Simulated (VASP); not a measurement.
# MoS2 (R-3m) in VASP: single point with PBE

Aim: the single point of MoS2 with PBE.

All numbers are computed with VASP 6.6.1; they aren't measurements. Logs are shortened: lines on timing, memory, paths and dates and some standing lists are left out, and cuts for length are marked.

## Step 1: The cell of the first run

The structure is trigonal, space group R-3m (No. 166). The conventional cell has a = 3.163 Å, b = 3.163 Å, c = 18.436 Å, α = 90.00°, β = 90.00°, γ = 120.00°. Mo (site symmetry -3m) has 6 S at 2.42 Å and 6 Mo at 3.16 Å within 3.2 Å. Within 3.2 Å of S (site symmetry 3m) lie 3 Mo at 2.42 Å and 6 S at 3.16 Å.

## Step 2: Single point, PBE, collinear spin

Input file INCAR:

```
SYSTEM = MoS2
PREC = Accurate ; ENCUT = 520
EDIFF = 1E-6 ; ISMEAR = 0
SIGMA = 0.05 ; LREAL = .False.
LASPH = .True. ; NELM = 150
ALGO = Normal ; ISIF = 2
LWAVE = .False. ; LCHARG = .False.
ISPIN = 2 ; MAGMOM = 0.05 0 0
LORBIT = 11 ; LMAXMIX = 4
GGA = PE ; NBANDS = 24
```

Input file KPOINTS:

```
Automatic mesh
0
Gamma
  12 12 12
  0 0 0
```

Input file POSCAR:

```
MoS2
1.0
    1.5816035834      0.9131392546      6.1451672669
   -1.5816035834      0.9131392546      6.1451672669
    0.0000000000     -1.8262785093      6.1451672669
Mo S
1 2
Direct
    0.0000000000      0.0000000000      0.0000000000
    0.7532036310      0.7532036310      0.7532036310
    0.2467963690      0.2467963690      0.2467963690
```

Potentials or basis: VASP PAW PBE potentials, release 64 (Mo_sv, S).

The run is started by

```bash
> cat potpaw_PBE.64/Mo_sv/POTCAR potpaw_PBE.64/S/POTCAR > POTCAR
> mpirun -np 1 vasp_std > vasp.out
```

OUTCAR:

```text
SYSTEM = MoS2
   PREC = Accurate
   ENCUT = 520
   EDIFF = 1E-6
   ISMEAR = 0
   LREAL = .False.
   LASPH = .True.
   NELM = 150
   ISIF = 2
   ISPIN = 2
   LORBIT = 11
   GGA = PE

 ion  position               nearest neighbor table
   1  0.000  0.000  0.000-   2 2.42   2 2.42   3 2.42   3 2.42   2 2.42   3 2.42
   2  0.753  0.753  0.753-   1 2.42   1 2.42   1 2.42
   3  0.247  0.247  0.247-   1 2.42   1 2.42   1 2.42

  LATTYP: Found a trigonal (rhomboedric) cell.
 ALAT       =     6.4108013486
 COS(alpha) =     0.8782691549

  Lattice vectors:

 A1 = (   1.5816035834,   0.9131392546,   6.1451672669)
 A2 = (  -1.5816035834,   0.9131392546,   6.1451672669)
 A3 = (   0.0000000000,  -1.8262785093,   6.1451672669)

Analysis of symmetry for initial positions (statically):
=====================================================================
 Subroutine PRICEL returns:
 Original cell was already a primitive cell.

 Routine SETGRP: Setting up the symmetry group for a
 trigonal (rhombohedral) supercell.

 Subroutine GETGRP returns: Found 12 space group operations
 (whereof 12 operations were pure point group operations)
 out of a pool of 12 trial point group operations.

The static configuration has the point symmetry D_3d.

Analysis of symmetry for dynamics (positions and initial velocities):
=====================================================================
 Subroutine PRICEL returns:
 Original cell was already a primitive cell.

 Routine SETGRP: Setting up the symmetry group for a
 trigonal (rhombohedral) supercell.

 Subroutine GETGRP returns: Found 12 space group operations
 (whereof 12 operations were pure point group operations)
 out of a pool of 12 trial point group operations.

The dynamic configuration has the point symmetry D_3d.

Analysis of structural, dynamic, and magnetic symmetry:
=====================================================================
 Subroutine PRICEL returns:
 Original cell was already a primitive cell.

 Routine SETGRP: Setting up the symmetry group for a
 trigonal (rhombohedral) supercell.

 Subroutine GETGRP returns: Found 12 space group operations
 (whereof 12 operations were pure point group operations)
 out of a pool of 12 trial point group operations.

The overall configuration has the point symmetry D_3d.

 Subroutine INISYM returns: Found 12 space group operations
 (whereof 12 operations are pure point group operations),
 and found     1 'primitive' translations

----------------------------------------------------------------------------------------

                                     Primitive cell

  volume of cell :      53.2500

  direct lattice vectors                    reciprocal lattice vectors
     1.581603583  0.913139255  6.145167267     0.316134843  0.182520537  0.054243167
    -1.581603583  0.913139255  6.145167267    -0.316134843  0.182520537  0.054243167
     0.000000000 -1.826278509  6.145167267     0.000000000 -0.365041073  0.054243167

  length of vectors
     6.410801349  6.410801349  6.410801349     0.369049192  0.369049192  0.369049192

  position of ions in fractional coordinates (direct lattice)
     0.000000000  0.000000000  0.000000000
     0.753203631  0.753203631  0.753203631
     0.246796369  0.246796369  0.246796369

  ion indices of the primitive-cell ions
   primitive index   ion index
                 1           1
                 2           2
                 3           3

----------------------------------------------------------------------------------------

 KPOINTS: Automatic mesh

Automatic generation of k-mesh.
 Grid dimensions read from file:
 generate k-points for:   12   12   12

 Generating k-lattice:

  Cartesian coordinates                     Fractional coordinates (reciprocal lattice)
     0.026344570  0.015210045  0.004520264     0.083333333 -0.000000000  0.000000000
    -0.026344570  0.015210045  0.004520264    -0.000000000  0.083333333  0.000000000
     0.000000000 -0.030420089  0.004520264     0.000000000  0.000000000  0.083333333

  Length of vectors
     0.030754099  0.030754099  0.030754099

  Shift w.r.t. Gamma in fractional coordinates (k-lattice)
     0.000000000  0.000000000  0.000000000

 Subroutine IBZKPT returns following result:
 ===========================================

 Found    189 irreducible k-points:

 Following reciprocal coordinates:
            Coordinates               Weight
  0.000000  0.000000  0.000000      1.000000
  0.083333 -0.000000  0.000000      6.000000
  0.166667 -0.000000  0.000000      6.000000
  0.250000  0.000000 -0.000000      6.000000
  0.333333 -0.000000 -0.000000      6.000000
  0.416667 -0.000000 -0.000000      6.000000
[... 16 lines left out ...]
  0.500000  0.166667  0.000000     12.000000
 -0.416667  0.166667  0.000000     12.000000
 [... further k-points ...]
   k-points           NKPTS =    189   k-points in BZ     NKDIM =    189   number of bands    NBANDS=     24
   number of dos      NEDOS =    301   number of ions     NIONS =      3
   total plane-waves  NPLWV = 110592
   dimension x,y,z NGX =    48 NGY =   48 NGZ =   48
   dimension x,y,z NGXF=    96 NGYF=   96 NGZF=   96
   ions per type =               1   2
   NGX,Y,Z   is equivalent  to a cutoff of  12.45, 12.45, 12.45 a.u.
   NGXF,Y,Z  is equivalent  to a cutoff of  24.89, 24.89, 24.89 a.u.
 SYSTEM =  MoS2
   PREC   = accura    normal or accurate (medium, high low for compatibility)
   ISTART =      0    job   : 0-new  1-cont  2-samecut
   ICHARG =      2    charge: 1-file 2-atom 10-const
   ISPIN  =      2    spin polarized calculation?
   LNONCOLLINEAR =      F non collinear calculations
   LSORBIT =      F    spin-orbit coupling
   LASPH  =      T    aspherical Exc in radial PAW
   ENCUT  =  520.0 eV  38.22 Ry    6.18 a.u.  11.92 11.92 11.92*2*pi/ulx,y,z
   NELM   =    150;   NELMIN=  2; NELMDL= -5     # of ELM steps
   EDIFF  = 0.1E-05   stopping-criterion for ELM
   LREAL  =      F    real-space projection
   EDIFFG = 0.1E-04   stopping-criterion for IOM
   NSW    =      0    number of steps for IOM
   IBRION =     -1    ionic relax: 0-MD 1-quasi-New 2-CG
   NFREE  =      0    steps in history (QN), initial steepest desc. (CG)
   ISIF   =      2    stress and relaxation
   ISYM   =      2    0-nonsym 1-usesym 2-fastsym
   POTIM  = 0.5000    time-step for ionic-motion
   TEBEG  =    0.0;   TEEND  =   0.0 temperature during run
   PSTRESS=    0.0 pullay stress
   NELECT =      26.0000    total number of electrons
   NUPDOWN=      -1.0000    fix difference up-down
   EMIN   =  10.00;   EMAX   =-10.00  energy-range for DOS
   EFERMI =   0.00;   METHOD = LEGACY
   ISMEAR =     0;   SIGMA  =   0.05  broadening in eV -4-tet -1-fermi 0-gaus
   EFERMI_NEDOS =   21; number of points for ismear=-14 and -15
   IALGO  =     38    algorithm
   IMIX   =      4    mixing-type and parameters
     AMIX     =   0.40;   BMIX     =  1.00
     AMIX_MAG =   1.60;   BMIX_MAG =  1.00
  volume/ion in A,a.u.               =      17.75       119.78
  Fermi-wavevector in a.u.,A,eV,Ry     =   1.289118  2.436080 22.610512  1.661826
  Thomas-Fermi vector in A             =   2.421031
   LORBIT       =     11    0 simple, 1 ext, 2 COOP (PROOUT), +10 PAW based schemes
   GGA     = PE    functional components
   LHFCALC =     F    Hartree Fock is set to
   AEXX    =    0.0000 exact exchange contribution
   IVDW    =     0    specifies the selected vdW correction
   LEPSILON=     F    determine dielectric tensor
   LRPA    =     F    only Hartree local field effects (RPA)
 spin polarized calculation
 Gauss-broadening in eV      SIGMA  =   0.05
  energy-cutoff  :      520.00
  volume of cell :       53.25
 maximum number of plane-waves:      1447
   NGX = 23   NGY = 23   NGZ = 23

 number of electron      25.9999998 magnetization      -0.0000047

 number of electron      25.9999998 magnetization       0.0000075

 Free energy of the ion-electron system (eV)
  ---------------------------------------------------
  ext. energy  EPLUGINS =         0.00000000
  ---------------------------------------------------
  free energy    TOTEN  =       -20.99541287 eV

  energy without entropy =      -20.99380833  energy(sigma->0) =      -20.99461060

 E-fermi :   7.7374     XC(G=0): -10.9011

 val. band max:        7.7323990082   @ k =   0.5000   0.3333   0.1667
 cond. band min:       7.7376355053   @ k =  -0.4167   0.2500   0.0000
 fundamental gap:      0.0052364971
 Fermi energy:         7.7373811868

 spin component 1

 k-point     1 :       0.0000    0.0000    0.0000
  band No.  band energies     occupation
      1     -53.9950      1.00000
      2     -28.0658      1.00000
      3     -27.9521      1.00000
      4     -27.9521      1.00000
      5      -7.2863      1.00000
      6      -5.7581      1.00000
[... 16 lines left out ...]
     23      20.0691      0.00000
     24      20.3140      0.00000
[... 598 lines left out ...]
      2     -28.3065      1.00000
      3     -28.1042      1.00000
      4     -27.9830      1.00000
      5      -5.3658      1.00000
      6      -4.7669      1.00000
[... 16 lines left out ...]
     23      18.7137      0.00000
     24      19.9128      0.00000

 [... further k-points ...]

 spin component 2

 k-point     1 :       0.0000    0.0000    0.0000
  band No.  band energies     occupation
      1     -53.9950      1.00000
      2     -28.0658      1.00000
      3     -27.9520      1.00000
      4     -27.9520      1.00000
      5      -7.2863      1.00000
      6      -5.7581      1.00000
[... 16 lines left out ...]
     23      20.0691      0.00000
     24      20.3140      0.00000
[... 598 lines left out ...]
      2     -28.3065      1.00000
      3     -28.1042      1.00000
      4     -27.9830      1.00000
      5      -5.3658      1.00000
      6      -4.7669      1.00000
[... 16 lines left out ...]
     23      18.7137      0.00000
     24      19.9128      0.00000

 [... further k-points ...]
[... 5 lines left out ...]
  --------------------------------------------------------------------------------------
  -------------------------------------------------------------------------------------
  Total        0.5657498      0.5657498      0.5763296      0.0000000     -0.0000000      0.0000000
  in kB       17.0221868     17.0221868     17.3405110      0.0000000     -0.0000000      0.0000000
  external PRESSURE =      17.1282949 kB  Pullay stress =       0.0000000 kB

 VOLUME and BASIS-vectors are now :
 -----------------------------------------------------------------------------
  energy-cutoff  :      520.00
  volume of cell :       53.25
      direct lattice vectors                 reciprocal lattice vectors
     1.581603583  0.913139255  6.145167267     0.316134843  0.182520537  0.054243167
    -1.581603583  0.913139255  6.145167267    -0.316134843  0.182520537  0.054243167
     0.000000000 -1.826278509  6.145167267     0.000000000 -0.365041073  0.054243167

 POSITION                                       TOTAL-FORCE (eV/Angst)
 -----------------------------------------------------------------------------------
      0.00000      0.00000      0.00000         0.000000      0.000000     -0.000000
      0.00000     -0.00000     13.88569         0.000000      0.000000     -0.018651
      0.00000     -0.00000      4.54981         0.000000     -0.000000      0.018651
 -----------------------------------------------------------------------------------
    total drift:                               -0.000000     -0.000000     -0.000000

  FREE ENERGIE OF THE ION-ELECTRON SYSTEM (eV)
  ---------------------------------------------------
  free  energy   TOTEN  =       -20.9954128682 eV

  energy  without entropy=      -20.9938083343  energy(sigma->0) =      -20.99461060

 total charge

# of ion       s       p       d       tot
------------------------------------------
    1        2.289   6.214   3.904  12.406
    2        1.369   2.315   0.000   3.684
    3        1.369   2.315   0.000   3.684
--------------------------------------------------
tot          5.027  10.843   3.904  19.773

 magnetization (x)

# of ion       s       p       d       tot
------------------------------------------
    1       -0.000  -0.000  -0.000  -0.000
    2        0.000  -0.000   0.000  -0.000
    3        0.000  -0.000   0.000  -0.000
--------------------------------------------------
tot         -0.000  -0.000  -0.000  -0.000
```

It took 63 min on 1 thread of AMD EPYC 7R13, shared host; peak memory 0.61 GiB.

What came out:

| Quantity | Value |
| --- | --- |
| Free energy | -20.9954 eV |
| Pressure | 1.7 GPa |
| Largest force | 0.019 eV/Å |
| Band gap on the k mesh | zero (filled and empty bands overlap) |
| Net moment | 0.00 μB per cell |
| Valence electrons inside the program's atomic spheres | Mo 12.41; S 3.68 |

Forces on the atoms (eV/Å):
```
Mo   0.000  0.000  0.000
S    0.000  0.000 -0.019
S    0.000  0.000  0.019
```
